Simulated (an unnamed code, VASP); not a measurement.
**Two plane-wave programs on Al2GaN3**

```xyz
6
Lattice="3.1476 0.0000 0.0000 -1.5738 2.7259 0.0000 0.0000 0.0000 7.7114" Properties=species:S:1:pos:R:3 pbc="T T T"
Al    0.0000    0.0000    7.6925
Al    0.0000    1.8173    5.1633
Ga    1.5738    0.9086    2.5673
N     1.5738    0.9086    0.5896
N     0.0000    1.8173    3.2661
N     0.0000    0.0000    5.7833
```

Alike in both runs: functional PBE; k mesh 12 × 12 × 4; occupations gaussian, width 0.02 eV; no spin polarisation.

The unnamed code relaxed the structure, and its values are those at the end. VASP's run is a single point on that final structure, the one shown.

|  | VASP | unnamed code |
| --- | --- | --- |
| version | VASP 6.6.1 | unnamed code |
| potentials or method | VASP PAW PBE potentials, release 64 (Al, Ga_d, N), cutoff 520 eV | scalar-relativistic, plane waves, PAW |
| valence electrons in the cell | 34 | 34 |

```csv
,VASP,unnamed code,unnamed code less VASP
gap on the k mesh at the Fermi level (eV),2.82,2.82,-0.007
least direct gap on the mesh (eV),2.82,2.82,-0.007
pressure (GPa),-0.2,0.0,+0.17
rms of the force components (eV/Å),0.006,0.001,-0.0050
```

The functional is the same, so the differences come from potentials, cutoffs and numerics.

How long it took:

- unnamed code: 42 s of wall time on 1 thread of an Arm Neoverse V1, started by `dft run input.yaml --threads 1 --pin off --max-ram 2560MiB --backend cpu --events-out ev --progress --plain --runs-dir out`.

Each run was timed once on a shared host, so it is rough. The unnamed code's time covers its whole relaxation, of 3 steps. The unnamed code was a development build.
